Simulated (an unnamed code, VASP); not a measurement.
# Two plane-wave programs on ZrB2

```
Zr B
1.0
     3.13569    0.00000    0.00000
    -1.56785    2.71559    0.00000
     0.00000    0.00000    3.48632
Zr B
1 2
Direct
  0.00000 0.00000 0.00000
  0.33333 0.66667 0.50000
  0.66667 0.33333 0.50000
```

Alike in both runs: functional LDA; k mesh 9 × 9 × 6; occupations gaussian, width 0.1 eV; no spin polarisation.

The unnamed code relaxed the structure, and its values are those at the end. VASP's run is a single point on that final structure, the one shown.

|  | VASP | unnamed code |
| --- | --- | --- |
| version | VASP 6.6.1 | unnamed code |
| potentials or method | VASP PAW LDA potentials, release 64 (Zr_sv, B), cutoff 520 eV | scalar-relativistic, plane waves, PAW |
| valence electrons in the cell | 18 | 18 |

```csv
,VASP,unnamed code,unnamed code less VASP
gap on the k mesh at the Fermi level (eV),none,none,-
pressure (GPa),0.3,-0.2,-0.46
```

LDA's correlation is that of Perdew and Zunger in VASP and of Perdew and Wang (1992) in the unnamed code. A gap of «none» marks a metal or a gap that the smearing closes.

Cost of the runs:

|  | unnamed code | VASP |
| --- | --- | --- |
| wall time | 2.4 s | not given |
| run on | 4 threads | 1 core |
| processor | Arm Neoverse V1 | Intel Xeon Platinum 8559C (Emerald Rapids) |
| launch command | `dft run input.yaml --threads 4 --pin off --max-ram 10240MiB --backend cpu --events-out ev --progress --plain --runs-dir out` | `mpirun -np 1 vasp_std > vasp.out` |

Each run was timed once on a shared host, so it is rough. The unnamed code's time covers its whole relaxation, of 5 steps. The unnamed code was a development build. These times show the scale of the cost.
